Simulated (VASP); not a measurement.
# Ta (Fm-3m) in VASP: a series of runs

Ta is run at these levels: PBE; tasks: electric field gradients.

Everything below comes from runs of VASP 6.6.1. Logs are shortened: lines on timing, memory, paths and dates and some standing lists are left out, and cuts for length are marked.

**1. The cell of the first run**

Symmetry: Fm-3m, No. 225, cubic system. The conventional cell has a = 4.251 Å, b = 4.251 Å, c = 4.251 Å, α = 90.00°, β = 90.00°, γ = 90.00°. Within 4.0 Å of Ta (site symmetry m-3m) lie 12 Ta at 3.01 Å.

This isn't the form of Ta at room conditions, which is bcc.

**2. Electric field gradients, PBE (19.20 Å³/atom)**

INCAR reads:

```
SYSTEM = Ta
ALGO = Normal
EDIFF = 1E-8
ENCUT = 400
GGA = PE
GGA_COMPAT = .False.
ISIF = 2
ISMEAR = -1
LASPH = .True.
LCHARG = .False.
LEFG = .True.
LREAL = .False.
LWAVE = .False.
NBANDS = 12
NELM = 120
PREC = Accurate
SIGMA = 0.05
```

KPOINTS reads:

```
k-points
0
Gamma
  14 14 14
  0 0 0
```

POSCAR reads:

```
Ta
1.0
    0.0000000000      2.1253060449      2.1253060449
    2.1253060449      0.0000000000      2.1253060449
    2.1253060449      2.1253060449      0.0000000000
Ta
1
Direct
    0.0000000000      0.0000000000      0.0000000000
```

Potentials or basis: VASP PAW PBE potentials, release 64 (Ta_pv).

Run with:

```
$ cat potpaw_PBE.64/Ta_pv/POTCAR > POTCAR
$ mpirun -np 1 vasp_std > vasp.out
```

OUTCAR:

```text
SYSTEM = Ta
   EDIFF = 1E-8
   ENCUT = 400
   GGA = PE
   ISIF = 2
   ISMEAR = -1
   LASPH = .True.
   LREAL = .False.
   NELM = 120
   PREC = Accurate

 ion  position               nearest neighbor table
   1  0.000  0.000  0.000-

  LATTYP: Found a face centered cubic cell.
 ALAT       =     4.2506120898

  Lattice vectors:

 A1 = (   0.0000000000,   2.1253060449,   2.1253060449)
 A2 = (   2.1253060449,   0.0000000000,   2.1253060449)
 A3 = (   2.1253060449,   2.1253060449,   0.0000000000)

Analysis of symmetry for initial positions (statically):
=====================================================================
 Subroutine PRICEL returns:
 Original cell was already a primitive cell.

 Routine SETGRP: Setting up the symmetry group for a
 face centered cubic supercell.

 Subroutine GETGRP returns: Found 48 space group operations
 (whereof 48 operations were pure point group operations)
 out of a pool of 48 trial point group operations.

The static configuration has the point symmetry O_h .

Analysis of symmetry for dynamics (positions and initial velocities):
=====================================================================
 Subroutine PRICEL returns:
 Original cell was already a primitive cell.

 Routine SETGRP: Setting up the symmetry group for a
 face centered cubic supercell.

 Subroutine GETGRP returns: Found 48 space group operations
 (whereof 48 operations were pure point group operations)
 out of a pool of 48 trial point group operations.

The dynamic configuration has the point symmetry O_h .

 Subroutine INISYM returns: Found 48 space group operations
 (whereof 48 operations are pure point group operations),
 and found     1 'primitive' translations

----------------------------------------------------------------------------------------

                                     Primitive cell

  volume of cell :      19.1997

  direct lattice vectors                    reciprocal lattice vectors
     0.000000000  2.125306045  2.125306045    -0.235260235  0.235260235  0.235260235
     2.125306045  0.000000000  2.125306045     0.235260235 -0.235260235  0.235260235
     2.125306045  2.125306045  0.000000000     0.235260235  0.235260235 -0.235260235

  length of vectors
     3.005636633  3.005636633  3.005636633     0.407482680  0.407482680  0.407482680

  position of ions in fractional coordinates (direct lattice)
     0.000000000  0.000000000  0.000000000

  ion indices of the primitive-cell ions
   primitive index   ion index
                 1           1

----------------------------------------------------------------------------------------

 KPOINTS: k-points

Automatic generation of k-mesh.
 Grid dimensions read from file:
 generate k-points for:   14   14   14

 Generating k-lattice:

  Cartesian coordinates                     Fractional coordinates (reciprocal lattice)
    -0.016804303  0.016804303  0.016804303     0.071428571  0.000000000  0.000000000
     0.016804303 -0.016804303  0.016804303     0.000000000  0.071428571  0.000000000
     0.016804303  0.016804303 -0.016804303     0.000000000  0.000000000  0.071428571

  Length of vectors
     0.029105906  0.029105906  0.029105906

  Shift w.r.t. Gamma in fractional coordinates (k-lattice)
     0.000000000  0.000000000  0.000000000

 Subroutine IBZKPT returns following result:
 ===========================================

 Found    104 irreducible k-points:

 Following reciprocal coordinates:
            Coordinates               Weight
  0.000000  0.000000  0.000000      1.000000
  0.071429  0.000000  0.000000      8.000000
  0.142857  0.000000  0.000000      8.000000
  0.214286  0.000000  0.000000      8.000000
  0.285714  0.000000  0.000000      8.000000
  0.357143  0.000000  0.000000      8.000000
[... 16 lines left out ...]
  0.214286  0.142857  0.000000     24.000000
  0.285714  0.142857  0.000000     24.000000
 [... further k-points ...]
   k-points           NKPTS =    104   k-points in BZ     NKDIM =    104   number of bands    NBANDS=     12
   number of dos      NEDOS =    301   number of ions     NIONS =      1
   total plane-waves  NPLWV =   8000
   dimension x,y,z NGX =    20 NGY =   20 NGZ =   20
   dimension x,y,z NGXF=    40 NGYF=   40 NGZF=   40
   ions per type =               1
   NGX,Y,Z   is equivalent  to a cutoff of  11.06, 11.06, 11.06 a.u.
   NGXF,Y,Z  is equivalent  to a cutoff of  22.12, 22.12, 22.12 a.u.
 SYSTEM =  Ta
   PREC   = accura    normal or accurate (medium, high low for compatibility)
   ISTART =      0    job   : 0-new  1-cont  2-samecut
   ICHARG =      2    charge: 1-file 2-atom 10-const
   ISPIN  =      1    spin polarized calculation?
   LNONCOLLINEAR =      F non collinear calculations
   LSORBIT =      F    spin-orbit coupling
   LASPH  =      T    aspherical Exc in radial PAW
   ENCUT  =  400.0 eV  29.40 Ry    5.42 a.u.   4.90  4.90  4.90*2*pi/ulx,y,z
   NELM   =    120;   NELMIN=  2; NELMDL= -5     # of ELM steps
   EDIFF  = 0.1E-07   stopping-criterion for ELM
   LREAL  =      F    real-space projection
   EDIFFG = 0.1E-06   stopping-criterion for IOM
   NSW    =      0    number of steps for IOM
   IBRION =     -1    ionic relax: 0-MD 1-quasi-New 2-CG
   NFREE  =      0    steps in history (QN), initial steepest desc. (CG)
   ISIF   =      2    stress and relaxation
   ISYM   =      2    0-nonsym 1-usesym 2-fastsym
   POTIM  = 0.5000    time-step for ionic-motion
   TEBEG  =    0.0;   TEEND  =   0.0 temperature during run
   PSTRESS=    0.0 pullay stress
   NELECT =      11.0000    total number of electrons
   NUPDOWN=      -1.0000    fix difference up-down
   EMIN   =  10.00;   EMAX   =-10.00  energy-range for DOS
   EFERMI =   0.00;   METHOD = LEGACY
   ISMEAR =    -1;   SIGMA  =   0.05  broadening in eV -4-tet -1-fermi 0-gaus
   EFERMI_NEDOS =   21; number of points for ismear=-14 and -15
   IALGO  =     38    algorithm
   IMIX   =      4    mixing-type and parameters
     AMIX     =   0.40;   BMIX     =  1.00
     AMIX_MAG =   1.60;   BMIX_MAG =  1.00
  volume/ion in A,a.u.               =      19.20       129.57
  Fermi-wavevector in a.u.,A,eV,Ry     =   1.359693  2.569448 25.153982  1.848766
  Thomas-Fermi vector in A             =   2.486419
   LORBIT       =      0    0 simple, 1 ext, 2 COOP (PROOUT), +10 PAW based schemes
   GGA     = PE    functional components
   LHFCALC =     F    Hartree Fock is set to
   AEXX    =    0.0000 exact exchange contribution
   IVDW    =     0    specifies the selected vdW correction
   LEPSILON=     F    determine dielectric tensor
   LRPA    =     F    only Hartree local field effects (RPA)
 non-spin polarized calculation
  energy-cutoff  :      400.00
  volume of cell :       19.20
 maximum number of plane-waves:       359
   NGX =  9   NGY =  9   NGZ =  9

 number of electron      11.0000005 magnetization

 Free energy of the ion-electron system (eV)
  ---------------------------------------------------
  ext. energy  EPLUGINS =         0.00000000
  ---------------------------------------------------
  free energy    TOTEN  =       -11.57310972 eV

  energy without entropy =      -11.56311617  energy(sigma->0) =      -11.56811295

 E-fermi :   5.3488     XC(G=0): -12.2984

 val. band max:        5.3355697628   @ k =   0.3571   0.2143   0.0000
 cond. band min:       5.3505738671   @ k =   0.5000   0.2857   0.0000
 fundamental gap:      0.0150041043
 Fermi energy:         5.3488397173

 k-point     1 :       0.0000    0.0000    0.0000
  band No.  band energies     occupation
      1     -28.3673      2.00000
      2     -28.3673      2.00000
      3     -28.3673      2.00000
      4      -2.6901      2.00000
      5       5.7955      0.00026
      6       5.7955      0.00026
      7       5.7955      0.00026
      8       8.7024      0.00000
      9       8.7024      0.00000
     10      17.7397      0.00000
     11      19.4084      0.00000
     12      22.4901      0.00000

 k-point     2 :       0.0714    0.0000    0.0000
  band No.  band energies     occupation
      1     -28.4170      2.00000
      2     -28.3736      2.00000
      3     -28.3736      2.00000
      4      -2.4911      2.00000
      5       5.6246      0.00801
      6       5.8895      0.00004
      7       5.8895      0.00004
      8       8.6125      0.00000
      9       8.6125      0.00000
     10      18.1548      0.00000
     11      19.4082      0.00000
     12      21.5187      0.00000
[... 316 lines left out ...]
 k-point    24 :       0.2857    0.1429    0.0000
  band No.  band energies     occupation
      1     -28.8462      2.00000
      2     -28.4965      2.00000
      3     -28.4869      2.00000
      4      -0.1992      2.00000
      5       4.1070      2.00000
      6       5.9297      0.00002
      7       6.8283      0.00000
      8       8.0463      0.00000
      9       9.6571      0.00000
     10      19.1071      0.00000
     11      19.4203      0.00000
     12      22.0008      0.00000

 [... further k-points ...]
[... 5 lines left out ...]
  --------------------------------------------------------------------------------------
  -------------------------------------------------------------------------------------
  Total       -0.4430438     -0.4430438     -0.4430438      0.0000000     -0.0000000      0.0000000
  in kB      -36.9711359    -36.9711359    -36.9711359      0.0000000     -0.0000000      0.0000000
  external PRESSURE =     -36.9711359 kB  Pullay stress =       0.0000000 kB

 VOLUME and BASIS-vectors are now :
 -----------------------------------------------------------------------------
  energy-cutoff  :      400.00
  volume of cell :       19.20
      direct lattice vectors                 reciprocal lattice vectors
     0.000000000  2.125306045  2.125306045    -0.235260235  0.235260235  0.235260235
     2.125306045  0.000000000  2.125306045     0.235260235 -0.235260235  0.235260235
     2.125306045  2.125306045  0.000000000     0.235260235  0.235260235 -0.235260235

 POSITION                                       TOTAL-FORCE (eV/Angst)
 -----------------------------------------------------------------------------------
      0.00000      0.00000      0.00000        -0.000000      0.000000     -0.000000
 -----------------------------------------------------------------------------------
    total drift:                                0.000000      0.000000      0.000000

  FREE ENERGIE OF THE ION-ELECTRON SYSTEM (eV)
  ---------------------------------------------------
  free  energy   TOTEN  =       -11.5731097221 eV

  energy  without entropy=      -11.5631161736  energy(sigma->0) =      -11.56811295

 Electric field gradients (V/A^2)
---------------------------------------------------------------------
 ion       V_xx      V_yy      V_zz      V_xy      V_xz      V_yz
---------------------------------------------------------------------
   1       0.000    -0.000     0.000    -0.001    -0.001    -0.001
---------------------------------------------------------------------

 Electric field gradients after diagonalization (V/A^2)
 (convention: |V_zz| > |V_xx| > |V_yy|)
----------------------------------------------------------------------
 ion       V_xx      V_yy      V_zz     asymmetry (V_yy - V_xx)/ V_zz
----------------------------------------------------------------------
   1       0.001     0.001    -0.001       0.000
----------------------------------------------------------------------

           NMR quadrupolar parameters

 Cq : quadrupolar parameter    Cq=e*Q*V_zz/h
 eta: asymmetry parameters     (V_yy - V_xx)/ V_zz
 Q  : nuclear electric quadrupole moment in mb (millibarn)
----------------------------------------------------------------------
 ion       Cq(MHz)       eta       Q (mb)
----------------------------------------------------------------------
   1      -0.000       0.000       1.000
----------------------------------------------------------------------
```

Run time: 13 s. Hardware: 1 thread of Intel Xeon 8481C, shared host; peak memory 0.13 GiB.

What came out:

- Free energy: -11.5731 eV
- Pressure: -3.7 GPa
- Band gap on the k mesh: zero (an odd number of electrons rules out a gap without spin polarisation)
- Largest electric field gradient by atom: under 0.05 V/Å² on every atom

Levels at points of the mesh, in eV from the Fermi level:
```tsv
k point	band 2	band 3	band 4	band 5	band 6	band 7	band 8	band 9
(0.00, 0.00, 0.00)	-33.72	-33.72	-8.04	0.45	0.45	0.45	3.35	3.35
(0.50, 0.00, 0.00)	-33.84	-33.84	-4.53	0.23	0.23	0.60	5.61	5.61
(0.50, 0.50, 0.00)	-34.06	-34.06	-4.27	-3.24	2.76	5.60	6.27	6.27
```

Caveat: the cell stands under tension; spin-orbit coupling is left out, which moves the levels of the heavy elements.

**3. Electric field gradients, PBE (19.95 Å³/atom)**

This run uses another cell than the first one, of 19.95 Å³/atom.

INCAR reads:

```
SYSTEM = Ta
PREC = Accurate ; ENCUT = 400
EDIFF = 1E-8 ; ISMEAR = -1
SIGMA = 0.05 ; LREAL = .FALSE.
LASPH = .TRUE. ; NELM = 120
ALGO = Normal ; ISIF = 2
LWAVE = .FALSE. ; LCHARG = .FALSE.
GGA = PE ; LEFG = .TRUE.
NBANDS = 12 ; GGA_COMPAT = .FALSE.
```

KPOINTS reads:

```
regular mesh
0
G
  14 14 14
  0 0 0
```

POSCAR reads:

```
Ta
1.0
    0.0000000000      2.1527323736      2.1527323736
    2.1527323736      0.0000000000      2.1527323736
    2.1527323736      2.1527323736      0.0000000000
Ta
1
Direct
    0.0000000000      0.0000000000      0.0000000000
```

Potentials or basis: VASP PAW PBE potentials, release 64 (Ta_pv).

Run with:

```
$ cat potpaw_PBE.64/Ta_pv/POTCAR > POTCAR
$ mpirun -np 1 vasp_std > vasp.out
```

OUTCAR:

```text
SYSTEM = Ta
   PREC = Accurate
   ENCUT = 400
   EDIFF = 1E-8
   ISMEAR = -1
   LREAL = .FALSE.
   LASPH = .TRUE.
   NELM = 120
   ISIF = 2
   GGA = PE

 ion  position               nearest neighbor table
   1  0.000  0.000  0.000-

  LATTYP: Found a face centered cubic cell.
 ALAT       =     4.3054647472

  Lattice vectors:

 A1 = (   0.0000000000,   2.1527323736,   2.1527323736)
 A2 = (   2.1527323736,   0.0000000000,   2.1527323736)
 A3 = (   2.1527323736,   2.1527323736,   0.0000000000)

Analysis of symmetry for initial positions (statically):
=====================================================================
 Subroutine PRICEL returns:
 Original cell was already a primitive cell.

 Routine SETGRP: Setting up the symmetry group for a
 face centered cubic supercell.

[... 540 lines left out ...]
  external PRESSURE =    -100.3747479 kB  Pullay stress =       0.0000000 kB

 VOLUME and BASIS-vectors are now :
 -----------------------------------------------------------------------------
  energy-cutoff  :      400.00
  volume of cell :       19.95
      direct lattice vectors                 reciprocal lattice vectors
     0.000000000  2.152732374  2.152732374    -0.232262963  0.232262963  0.232262963
     2.152732374  0.000000000  2.152732374     0.232262963 -0.232262963  0.232262963
     2.152732374  2.152732374  0.000000000     0.232262963  0.232262963 -0.232262963

 POSITION                                       TOTAL-FORCE (eV/Angst)
 -----------------------------------------------------------------------------------
      0.00000      0.00000      0.00000         0.000000      0.000000      0.000000
 -----------------------------------------------------------------------------------
    total drift:                                0.000000     -0.000000     -0.000000

  FREE ENERGIE OF THE ION-ELECTRON SYSTEM (eV)
  ---------------------------------------------------
  free  energy   TOTEN  =       -11.5408228544 eV

  energy  without entropy=      -11.5303555950  energy(sigma->0) =      -11.53558922

 Electric field gradients (V/A^2)
---------------------------------------------------------------------
 ion       V_xx      V_yy      V_zz      V_xy      V_xz      V_yz
---------------------------------------------------------------------
   1      -0.000     0.000    -0.000    -0.000    -0.000    -0.000
---------------------------------------------------------------------

 Electric field gradients after diagonalization (V/A^2)
 (convention: |V_zz| > |V_xx| > |V_yy|)
----------------------------------------------------------------------
 ion       V_xx      V_yy      V_zz     asymmetry (V_yy - V_xx)/ V_zz
----------------------------------------------------------------------
   1       0.000     0.000    -0.001       0.000
----------------------------------------------------------------------

           NMR quadrupolar parameters

 Cq : quadrupolar parameter    Cq=e*Q*V_zz/h
 eta: asymmetry parameters     (V_yy - V_xx)/ V_zz
 Q  : nuclear electric quadrupole moment in mb (millibarn)
----------------------------------------------------------------------
 ion       Cq(MHz)       eta       Q (mb)
----------------------------------------------------------------------
   1      -0.000       0.000       1.000
----------------------------------------------------------------------
```

OSZICAR:

```text
N       E                     dE             d eps       ncg     rms          rms(c)
DAV:   1     0.519371909969E+02    0.51937E+02   -0.53447E+03  2504   0.711E+02
DAV:   2    -0.112241139338E+02   -0.63161E+02   -0.61644E+02  2784   0.214E+02
DAV:   3    -0.121006878917E+02   -0.87657E+00   -0.87104E+00  3104   0.248E+01
DAV:   4    -0.121032807775E+02   -0.25929E-02   -0.25927E-02  2740   0.148E+00
DAV:   5    -0.121032924214E+02   -0.11644E-04   -0.11643E-04  3056   0.914E-02    0.111E+01
DAV:   6    -0.116680789818E+02    0.43521E+00   -0.34392E-01  2936   0.641E+00    0.513E+00
DAV:   7    -0.115405517655E+02    0.12753E+00   -0.33752E-01  2920   0.557E+00    0.392E-01
DAV:   8    -0.115408257802E+02   -0.27401E-03   -0.21809E-02  2904   0.831E-01    0.103E-01
DAV:   9    -0.115408295049E+02   -0.37247E-05   -0.11163E-04  2928   0.975E-02    0.280E-02
DAV:  10    -0.115408244768E+02    0.50282E-05   -0.14887E-05  2772   0.392E-02    0.141E-02
DAV:  11    -0.115408228634E+02    0.16134E-05   -0.25768E-06  2868   0.149E-02    0.561E-04
DAV:  12    -0.115408228544E+02    0.89913E-08   -0.21014E-08  2688   0.137E-03
   1 F= -.11540823E+02 E0= -.11535589E+02  d E =-.104673E-01
```

stdout:

```text
POSCAR found type information on POSCAR Ta
 POSCAR found :  1 types and       1 ions
 scaLAPACK will be used
 LDA part: xc-table for (Slater+PW92), standard interpolation
 POSCAR, INCAR and KPOINTS ok, starting setup
 FFT: planning ... GRIDC
 FFT: planning ... GRID_SOFT
 FFT: planning ... GRID
 WAVECAR not read
 entering main loop
ion   1
```

It took 26 s on 1 thread of Intel Xeon (Emerald Rapids), shared host; peak memory 0.13 GiB.

Results:

```
Free energy                             : -11.5408 eV
Pressure                                : -10.0 GPa
Band gap on the k mesh                  : zero (an odd number of electrons rules out a gap without spin polarisation)
Largest electric field gradient by atom : under 0.05 V/Å² on every atom
```

Caveat: the cell stands under tension; spin-orbit coupling is left out, which moves the levels of the heavy elements.

The gap in the log of VASP goes by the Fermi energy; the results here count the filled bands.